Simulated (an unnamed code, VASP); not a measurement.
## One calculation of Al2Cu, two programs

The input INCAR:

```
SYSTEM = Al2Cu
PREC     = Accurate       ! precision mode
ENCUT    = 520            ! plane-wave cutoff, eV
EDIFF    = 1E-6           ! SCF threshold, eV
ISMEAR   = 0              ! smearing method
SIGMA    = 0.1            ! smearing width, eV
LREAL    = .FALSE.        ! projectors in reciprocal space
LASPH    = .TRUE.         ! aspherical terms in the spheres
NELM     = 80             ! most SCF steps
ALGO     = Normal         ! electronic algorithm
ISIF     = 2              ! what is computed and relaxed
LWAVE    = .FALSE.        ! write WAVECAR
LCHARG   = .FALSE.        ! write CHGCAR
NBANDS   = 16             ! bands
```

The input KPOINTS:

```
regular mesh
0
G
  4 4 6
  0 0 0
```

The input POSCAR:

```
Al2Cu
1.0
    4.1051820000      0.0000000000      0.0000000000
    0.0000000000      4.1051820000      0.0000000000
    0.0000000000      0.0000000000      2.8913130000
Al Cu
2 1
Direct
    0.5000000000      0.0000000000      0.5000000000
    0.0000000000      0.5000000000      0.5000000000
    0.0000000000      0.0000000000      0.0000000000
```

Input for the unnamed code:

```yaml
crystal:
  lattice:
    - [4.105182, 0.0, 0.0]
    - [0.0, 4.105182, 0.0]
    - [0.0, 0.0, 2.891313]
  atoms:
    - { symbol: Al, position: [0.5, 0.0, 0.5] }
    - { symbol: Al, position: [0.0, 0.5, 0.5] }
    - { symbol: Cu, position: [0.0, 0.0, 0.0] }
basis:
  ecutwfc: 420
kpoints:
  mp_grid: { grid: [4, 4, 6] }
hamiltonian:
  xc: lda
  pseudopotentials: { kind: paw, paw: { folder: soft_1 } }
scf:
  occupations: { method: gaussian, width: 0.1 }
output:
  forces: true
  stress: true
  eigenvalues: true
```

Alike in both runs: task single point; functional LDA; k mesh 4 × 4 × 6; occupations gaussian, width 0.1 eV; no spin polarisation.

|  | VASP | unnamed code |
| --- | --- | --- |
| version | VASP 6.6.1 | unnamed code |
| potentials or method | VASP PAW LDA potentials, release 64 (Al, Cu), cutoff 520 eV | scalar-relativistic, plane waves, PAW |
| valence electrons in the cell | 17 | 25 |

```tsv
	VASP	unnamed code	unnamed code less VASP
gap on the k mesh at the Fermi level (eV)	none	none	-
pressure (GPa)	-5.0	-5.2	-0.24
traceless stress, the component that is largest in VASP (GPa)	1.92	1.88	-0.039
```

LDA's correlation is that of Perdew and Zunger in VASP and of Perdew and Wang (1992) in the unnamed code. A gap of «none» marks a metal or a gap that the smearing closes. VASP's potentials hold 17 valence electrons a cell and the unnamed code's 25, so a difference there can come from the potentials and not from the codes.

The k mesh is coarse, so the values compare programs but aren't converged.

How long it took:

- unnamed code: 0.82 s of wall time on 4 threads of an Intel Xeon Platinum 8488C (Sapphire Rapids), started by `dft run input.yaml --threads 4 --pin off --max-ram 10240MiB --backend cpu --events-out ev --progress --plain --runs-dir out`.

Each run was timed once on a shared host, so it is rough. A time includes anything else that the run computed. The unnamed code was a development build.
